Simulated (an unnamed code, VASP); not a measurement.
# CrN2 in VASP and in the unnamed code

```
CELL_PARAMETERS angstrom
3.97831 0.00000 0.00000
0.00000 4.90384 0.00000
0.00000 0.00000 2.83878
ATOMIC_POSITIONS crystal
Cr 0.00000 0.00000 0.00000
Cr 0.50000 0.50000 0.50000
N 0.86617 0.58878 0.00000
N 0.13383 0.41123 0.00000
N 0.36617 0.91122 0.50000
N 0.63383 0.08878 0.50000
```

Alike in both runs: task single point; functional PBEsol; k mesh 7 × 6 × 10; occupations fermi-dirac, width 0.05 eV; collinear spin.

|  | VASP | unnamed code |
| --- | --- | --- |
| version | VASP 6.6.1 | unnamed code |
| potentials or method | VASP PAW PBE potentials, release 64 (Cr_pv, N) | unnamed-code PAW |
| plane-wave cutoff (eV) | 520 | 420 |
| valence electrons in the cell | 44 | 48 |

VASP gave:

* gap on the k mesh at the Fermi level (eV): none
* pressure (GPa): -22.2
* traceless stress, the component that is largest in VASP (GPa): 4.70
* rms of the force components (eV/Å): 0.258
* net moment per atom (μB): 0.72
* size of the moment on the site where the two differ most (μB): 2.28

Task: What did the unnamed code give for the same quantities?

Result: gap on the k mesh at the Fermi level (eV): none; pressure (GPa): -22.4; traceless stress, the component that is largest in VASP (GPa): 4.94; rms of the force components (eV/Å): 0.287; net moment per atom (μB): 0.72; size of the moment on the site where the two differ most (μB): 1.97.

VASP's potentials were made for PBE, not for PBEsol. Site moments also hang on the region over which each program counts them. Atom by atom the forces differ by 0.030 eV/Å (rms over components). A gap of «none» marks a metal or a gap that the smearing closes. VASP's potentials hold 44 valence electrons a cell and the unnamed code's 48, so a difference there can come from the potentials and not from the codes.

Cost of the runs:

|  | VASP | unnamed code |
| --- | --- | --- |
| wall time | not given | 17 s |
| run on | 1 core | 1 thread |
| processor | AMD EPYC 7R43 (Zen 3) | Intel Xeon at 2.3 GHz |
| launch command | `mpirun -np 1 vasp_std > vasp.out` | `dft run input.yaml --threads 1 --pin off --max-ram 3584MiB --backend cpu --events-out ev --progress --plain --runs-dir out` |

Each time is that of a single run on a shared host, so it is rough. A time includes anything else that the run computed. The unnamed code was a development build. These times show the scale of the cost.
